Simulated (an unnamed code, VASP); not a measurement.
## Hf2AlN3: VASP beside the unnamed code

The input INCAR:

```
PREC = Accurate
ENCUT = 600
EDIFF = 1E-7
ISMEAR = 0
SIGMA = 0.1
LREAL = False
LASPH = True
NELM = 60
ALGO = Normal
ISIF = 3
LWAVE = False
LCHARG = False
GGA = PE
IBRION = 2
NSW = 100
EDIFFG = -0.01
```

File KPOINTS:

```
Automatic mesh
0
Gamma
  12 12 6
```

POSCAR

```
Hf2AlN3
1.0
    3.3626174374      0.0000000000      0.0000000000
   -1.6813087187      2.9121121240      0.0000000000
    0.0000000000      0.0000000000      8.3074804278
Hf Al N
2 1 3
Direct
    0.0000000000      0.0000000000      0.9878586688
    0.3333333333      0.6666666667      0.3376280016
    0.6666666667      0.3333333333      0.6727327257
    0.0000000000      0.0000000000      0.7281497678
    0.6666666667      0.3333333333      0.4389455950
    0.3333333333      0.6666666667      0.0846852412
```

Input for the unnamed code:

```yaml
crystal:
  lattice:
    - [3.3626174374, 0.0, 0.0]
    - [-1.6813087187, 2.912112124, 0.0]
    - [0.0, 0.0, 8.3074804278]
  atoms:
    - { symbol: Hf, position: [0.0, 0.0, 0.9878586688] }
    - { symbol: Hf, position: [0.3333333333, 0.6666666667, 0.3376280016] }
    - { symbol: Al, position: [0.6666666667, 0.3333333333, 0.6727327257] }
    - { symbol: "N", position: [0.0, 0.0, 0.7281497678] }
    - { symbol: "N", position: [0.6666666667, 0.3333333333, 0.438945595] }
    - { symbol: "N", position: [0.3333333333, 0.6666666667, 0.0846852412] }
basis:
  ecutwfc: 420
kpoints:
  mp_grid: { grid: [12, 12, 6] }
hamiltonian:
  xc: pbe
scf:
  occupations: { method: gaussian, width: 0.1 }
output:
  forces: true
  stress: true
  eigenvalues: true
  write_density: true
  write_potential: true
  elf: true
  volumetric_format: npy
relax:
  adjacent_minimum: "off"
  f_tol: 0.01
  max_steps: 80
  cell: { stress_tol: 0.05 }
```

Alike in both runs: task relaxation of cell and atoms; functional PBE; k mesh 12 × 12 × 6; occupations gaussian, width 0.1 eV; no spin polarisation.

|  | VASP | unnamed code |
| --- | --- | --- |
| version | VASP 6.6.1 | unnamed code |
| potentials or method | VASP PAW PBE potentials, release 64 (Hf_pv, Al, N) | scalar-relativistic, plane waves, PAW |
| plane-wave cutoff (eV) | 600 | 420 |
| valence electrons in the cell | 38 | 70 |

```tsv
	VASP	unnamed code	unnamed code less VASP
gap on the k mesh at the Fermi level, each at its own relaxed structure (eV)	none	none	-
relaxed volume (Å³/atom)	13.50	13.56	+0.062
relaxed length of the cell vector where the two differ most in proportion (Å)	8.285	8.300	+0.0152
```

A gap of «none» marks a metal or a gap that the smearing closes. VASP's potentials hold 38 valence electrons a cell and the unnamed code's 70, so a difference there can come from the potentials and not from the codes.

Spin-orbit coupling is off throughout.

Run times:

- unnamed code: 5.4 min of wall time on 1 thread of an AMD EPYC (Zen 3), started by `dft run input.yaml --threads 1 --pin off --max-ram 2560MiB --backend cpu --events-out ev --progress --plain --runs-dir out`.

Each time is that of a single run on a host shared with other jobs, which can slow it. The unnamed code's time covers its whole relaxation, of 5 steps. The unnamed code was a development build. These times show the scale of the cost.
